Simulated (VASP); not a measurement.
Set up this calculation in VASP 6.6.1, as the native input.

```yaml
Task: single point
Functional: PBEsol
Potentials_or_basis: VASP PAW PBE potentials, release 64 (O, Co, Pt)
Cutoff: 520 eV
k_mesh: 12 × 12 × 1
Occupations: gaussian, width 0.1 eV
Spin: no spin polarisation
Dipole_correction: yes
Further_INCAR_settings: ALGO = Normal; EDIFF = 1e-06; NBANDS = 41
```

The structure of CoPtO2 lies in POSCAR:

```
CoPtO2
1.0
    2.8101831228      0.0000000000      0.0000000000
   -1.4050915614      2.4336899736      0.0000000000
    0.0000000000      0.0000000000     24.8115356445
O Co Pt
4 2 2
Direct
    0.0000000000      0.0000000000      0.3034157119
    0.6666666667      0.3333333333      0.3792711176
    0.6666666667      0.3333333333      0.5394453273
    0.3333333333      0.6666666667      0.6176962792
    0.3333333333      0.6666666667      0.3389692976
    0.0000000000      0.0000000000      0.5789423418
    0.6666666667      0.3333333333      0.4591287832
    0.3333333333      0.6666666667      0.7006707234
```

These files were run (other wordings do the same):

INCAR

```
SYSTEM = CoPtO2
ALGO = Normal
DIPOL = 0.5 0.5 0.490
EDIFF = 1E-6
ENCUT = 520
GGA = PS
IDIPOL = 3
ISIF = 2
ISMEAR = 0
LASPH = .True.
LCHARG = .False.
LDIPOL = .True.
LREAL = .False.
LWAVE = .False.
NBANDS = 41
NELM = 100
PREC = Accurate
SIGMA = 0.1
```

KPOINTS

```
k-points
0
Gamma
  12 12 1
  0 0 0
```

Potentials or basis: VASP PAW PBE potentials, release 64 (O, Co, Pt).

The run is started by

```console
$ cat potpaw_PBE.64/O/POTCAR potpaw_PBE.64/Co/POTCAR potpaw_PBE.64/Pt/POTCAR > POTCAR
$ mpirun -np 1 vasp_std > vasp.out
```

Results of the run:

- Largest force: 0.043 eV/Å
- Band gap on the k mesh: zero (band 31 reaches 1.17 eV, above the bottom of band 32 at 0.24 eV)

Caveat: the PAW data sets were made with another functional, which shifts forces and pressure a little; spin-orbit coupling is left out, which moves the levels of the heavy elements; the run has no spin polarisation; semilocal functionals often make such compounds metallic where correlation or magnetic order opens a gap, which also shifts bond lengths.

It took 3.6 min on 1 thread of Intel(R) Xeon(R) 6975P-C (Granite Rapids), with other jobs on the host, peak memory 0.39 GiB.
